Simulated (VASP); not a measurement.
# BaH2 (P6_3/mmc) in VASP: single point with r2SCAN

Aim: the single point of BaH2 with r2SCAN.

All numbers are computed with VASP 6.6.1; they aren't measurements. Logs are shortened: lines on timing, memory, paths and dates and some standing lists are left out, and cuts for length are marked.

### 1 The cell of the first run

The structure is hexagonal, space group P6_3/mmc (No. 194). Conventional cell: a = 4.439 Å, b = 4.439 Å, c = 5.996 Å, α = 90.00°, β = 90.00°, γ = 120.00°. Ba (site symmetry -6m2) has 11 H at 2.56 to 3.00 Å within 3.4 Å. H (site symmetry -6m2) has 5 Ba at 2.56 to 3.00 Å and 6 H at 2.97 Å within 3.4 Å. H (site symmetry -3m) has 6 Ba at 2.97 Å and 8 H at 2.97 to 3.00 Å within 3.9 Å.

### 2 Single point, r2SCAN

Contents of POSCAR:

```
BaH2
1.0
    4.4387622803      0.0000000000      0.0000000000
   -2.2193811402      3.8440808961      0.0000000000
    0.0000000000      0.0000000000      5.9961390604
Ba H
2 4
Direct
    0.6666666667      0.3333333333      0.7500000000
    0.3333333333      0.6666666667      0.2500000000
    0.3333333333      0.6666666667      0.7500000000
    0.6666666667      0.3333333333      0.2500000000
    0.0000000000      0.0000000000      0.5000000000
    0.0000000000      0.0000000000      0.0000000000
```

Contents of INCAR.step1:

```
ALGO = Normal
EDIFF = 1E-5
ENCUT = 550
GGA = PE
GGA_COMPAT = F
ISMEAR = 0
LASPH = T
LCHARG = F
LREAL = F
LWAVE = T
NBANDS = 21
NELM = 120
PREC = Accurate
SIGMA = 0.01
```

Contents of INCAR.step2:

```
ALGO = Normal
EDIFF = 1E-6
ENCUT = 550
GGA_COMPAT = F
ISIF = 2
ISMEAR = 0
ISTART = 1
LASPH = T
LCHARG = F
LMIXTAU = T
LREAL = F
LWAVE = F
METAGGA = R2SCAN
NBANDS = 21
NELM = 120
PREC = Accurate
SIGMA = 0.01
```

Contents of KPOINTS:

```
k-points
0
Gamma
  9 9 6
```

Potentials or basis: VASP PAW PBE potentials, release 64 (Ba_sv, H).

Started as:

```sh
$ cat potpaw_PBE.64/Ba_sv/POTCAR potpaw_PBE.64/H/POTCAR > POTCAR
$ cp INCAR.step1 INCAR
$ mpirun -np 1 vasp_std > vasp.out
$ cp INCAR.step2 INCAR
$ mpirun -np 1 vasp_std > vasp.out
```

OUTCAR:

```text
EDIFF = 1E-6
   ENCUT = 550
   ISIF = 2
   ISMEAR = 0
   ISTART = 1
   LASPH = T
   LREAL = F
   METAGGA = R2SCAN
   NELM = 120
   PREC = Accurate

 ion  position               nearest neighbor table
   1  0.667  0.333  0.750-   3 2.56   3 2.56   3 2.56   2 3.94   2 3.94   2 3.94   2 3.94   2 3.94
                             2 3.94
   2  0.333  0.667  0.250-   4 2.56   4 2.56   4 2.56   1 3.94   1 3.94   1 3.94   1 3.94   1 3.94
                             1 3.94
   3  0.333  0.667  0.750-   1 2.56   1 2.56   1 2.56
   4  0.667  0.333  0.250-   2 2.56   2 2.56   2 2.56
   5  0.000  0.000  0.500-
   6  0.000  0.000  0.000-

  LATTYP: Found a hexagonal cell.
 ALAT       =     4.4387622803
 C/A-ratio  =     1.3508583433

  Lattice vectors:

 A1 = (   4.4387622803,   0.0000000000,   0.0000000000)
 A2 = (  -2.2193811402,   3.8440808961,   0.0000000000)
 A3 = (   0.0000000000,   0.0000000000,   5.9961390604)

Analysis of symmetry for initial positions (statically):
=====================================================================
 Subroutine PRICEL returns:
 Original cell was already a primitive cell.

 Routine SETGRP: Setting up the symmetry group for a
 hexagonal supercell.

 Subroutine GETGRP returns: Found 24 space group operations
 (whereof 12 operations were pure point group operations)
 out of a pool of 24 trial point group operations.

The static configuration has the point symmetry D_3d.
 The point group associated with its full space group is D_6h.

Analysis of symmetry for dynamics (positions and initial velocities):
=====================================================================
 Subroutine PRICEL returns:
 Original cell was already a primitive cell.

 Routine SETGRP: Setting up the symmetry group for a
 hexagonal supercell.

 Subroutine GETGRP returns: Found 24 space group operations
 (whereof 12 operations were pure point group operations)
 out of a pool of 24 trial point group operations.

The dynamic configuration has the point symmetry D_3d.
 The point group associated with its full space group is D_6h.

 Subroutine INISYM returns: Found 24 space group operations
 (whereof 12 operations are pure point group operations),
 and found     1 'primitive' translations

[... 96 lines left out ...]
   ISPIN  =      1    spin polarized calculation?
   LNONCOLLINEAR =      F non collinear calculations
   LSORBIT =      F    spin-orbit coupling
   LASPH  =      T    aspherical Exc in radial PAW
   ENCUT  =  550.0 eV  40.42 Ry    6.36 a.u.   8.49  8.49 11.47*2*pi/ulx,y,z
   NELM   =    120;   NELMIN=  2; NELMDL=  0     # of ELM steps
   EDIFF  = 0.1E-05   stopping-criterion for ELM
   LREAL  =      F    real-space projection
   EDIFFG = 0.1E-04   stopping-criterion for IOM
   NSW    =      0    number of steps for IOM
   IBRION =     -1    ionic relax: 0-MD 1-quasi-New 2-CG
   NFREE  =      0    steps in history (QN), initial steepest desc. (CG)
   ISIF   =      2    stress and relaxation
   ISYM   =      2    0-nonsym 1-usesym 2-fastsym
   POTIM  = 0.5000    time-step for ionic-motion
   TEBEG  =    0.0;   TEEND  =   0.0 temperature during run
   PSTRESS=    0.0 pullay stress
   NELECT =      24.0000    total number of electrons
   NUPDOWN=      -1.0000    fix difference up-down
   EMIN   =  10.00;   EMAX   =-10.00  energy-range for DOS
   EFERMI =   0.00;   METHOD = LEGACY
   ISMEAR =     0;   SIGMA  =   0.01  broadening in eV -4-tet -1-fermi 0-gaus
   EFERMI_NEDOS =   21; number of points for ismear=-14 and -15
   IALGO  =     38    algorithm
   IMIX   =      4    mixing-type and parameters
     AMIX     =   0.40;   BMIX     =  1.00
     AMIX_MAG =   1.60;   BMIX_MAG =  1.00
  volume/ion in A,a.u.               =      17.05       115.07
  Fermi-wavevector in a.u.,A,eV,Ry     =   1.009648  1.907958 13.869623  1.019389
  Thomas-Fermi vector in A             =   2.142589
   LORBIT       =      0    0 simple, 1 ext, 2 COOP (PROOUT), +10 PAW based schemes
   METAGGA = R2SCAN    functional components
   LHFCALC =     F    Hartree Fock is set to
   AEXX    =    0.0000 exact exchange contribution
   IVDW    =     0    specifies the selected vdW correction
   LEPSILON=     F    determine dielectric tensor
   LRPA    =     F    only Hartree local field effects (RPA)
 non-spin polarized calculation
 Gauss-broadening in eV      SIGMA  =   0.01
  energy-cutoff  :      550.00
  volume of cell :      102.31
 maximum number of plane-waves:      3029
 NGX is ok and might be reduce to    36

 number of electron      23.9999999 magnetization

 Free energy of the ion-electron system (eV)
  ---------------------------------------------------
  ext. energy  EPLUGINS =         0.00000000
  ---------------------------------------------------
  free energy    TOTEN  =       -70.22664925 eV

  energy without entropy =      -70.22664925  energy(sigma->0) =      -70.22664925

 E-fermi :   1.0519     XC(G=0):  -9.1184

 val. band max:        0.9479491092   @ k =   0.0000   0.0000   0.0000
 cond. band min:       3.1064303620   @ k =   0.3333   0.3333   0.5000
 fundamental gap:      2.1584812529
 Fermi energy:         1.0518646028

 k-point     1 :       0.0000    0.0000    0.0000
  band No.  band energies     occupation
      1     -26.8614      2.00000
      2     -26.6665      2.00000
      3     -12.3282      2.00000
      4     -11.4449      2.00000
      5     -11.4449      2.00000
      6     -11.1864      2.00000
[... 565 lines left out ...]
     20       8.1621      0.00000
     21       8.1621      0.00000

 [... further k-points ...]
[... 5 lines left out ...]
  --------------------------------------------------------------------------------------
  -------------------------------------------------------------------------------------
  Total        0.4325718      0.4325718      0.3548863     -0.0000000     -0.0000000      0.0000000
  in kB        6.7739605      6.7739605      5.5574262     -0.0000000     -0.0000000      0.0000000
  external PRESSURE =       6.3684491 kB  Pullay stress =       0.0000000 kB

 VOLUME and BASIS-vectors are now :
 -----------------------------------------------------------------------------
  energy-cutoff  :      550.00
  volume of cell :      102.31
      direct lattice vectors                 reciprocal lattice vectors
     4.438762280  0.000000000  0.000000000     0.225288028  0.130070103  0.000000000
    -2.219381140  3.844080896  0.000000000     0.000000000  0.260140207  0.000000000
     0.000000000  0.000000000  5.996139060     0.000000000  0.000000000  0.166773984

 POSITION                                       TOTAL-FORCE (eV/Angst)
 -----------------------------------------------------------------------------------
      2.21938      1.28136      4.49710         0.000000     -0.000000      0.000000
     -0.00000      2.56272      1.49903         0.000000      0.000000      0.000000
     -0.00000      2.56272      4.49710        -0.000000     -0.000000      0.000000
      2.21938      1.28136      1.49903        -0.000000      0.000000      0.000000
      0.00000      0.00000      2.99807        -0.000000     -0.000000      0.000000
      0.00000      0.00000      0.00000        -0.000000     -0.000000      0.000000
 -----------------------------------------------------------------------------------
    total drift:                               -0.000000      0.000000     -0.000000

  FREE ENERGIE OF THE ION-ELECTRON SYSTEM (eV)
  ---------------------------------------------------
  free  energy   TOTEN  =       -70.2266492538 eV

  energy  without entropy=      -70.2266492538  energy(sigma->0) =      -70.22664925
```

OSZICAR.step1:

```text
N       E                     dE             d eps       ncg     rms          rms(c)
DAV:   1     0.133809823921E+03    0.13381E+03   -0.10267E+04  2016   0.101E+03
DAV:   2    -0.127391470182E+02   -0.14655E+03   -0.14167E+03  2866   0.193E+02
DAV:   3    -0.213427806271E+02   -0.86036E+01   -0.85656E+01  2655   0.495E+01
DAV:   4    -0.215111180489E+02   -0.16834E+00   -0.16822E+00  2932   0.539E+00
DAV:   5    -0.215131002789E+02   -0.19822E-02   -0.19822E-02  2665   0.477E-01    0.770E+00
DAV:   6    -0.203599616265E+02    0.11531E+01   -0.11398E+00  2399   0.438E+00    0.425E+00
DAV:   7    -0.201077958498E+02    0.25217E+00   -0.13102E+00  2424   0.469E+00    0.985E-01
DAV:   8    -0.201226206674E+02   -0.14825E-01   -0.11021E-01  2304   0.138E+00    0.276E-01
DAV:   9    -0.201248735383E+02   -0.22529E-02   -0.14919E-02  2536   0.565E-01    0.200E-01
DAV:  10    -0.201244007767E+02    0.47276E-03   -0.33707E-03  2349   0.260E-01    0.240E-02
DAV:  11    -0.201244436197E+02   -0.42843E-04   -0.26515E-04  2750   0.653E-02    0.230E-02
DAV:  12    -0.201244370459E+02    0.65738E-05   -0.49230E-05  2510   0.398E-02
   1 F= -.20124437E+02 E0= -.20124437E+02  d E =-.918740E-18
```

Wall time 7.4 min (1 thread of Intel Xeon (Emerald Rapids), shared host); peak memory 0.31 GiB.

What came out:

* Free energy: -70.2266 eV
* Pressure: 0.6 GPa
* Band gap on the k mesh: 2.16 eV (least direct gap 3.20 eV)

Stress tensor (GPa, compression positive):
```
0.68 0.00 0.00
0.00 0.68 0.00
0.00 0.00 0.56
```

Caveat: the PAW data sets were made with another functional, which shifts forces and pressure a little; spin-orbit coupling is left out, which moves the levels of the heavy elements. A k mesh can miss the band edges.
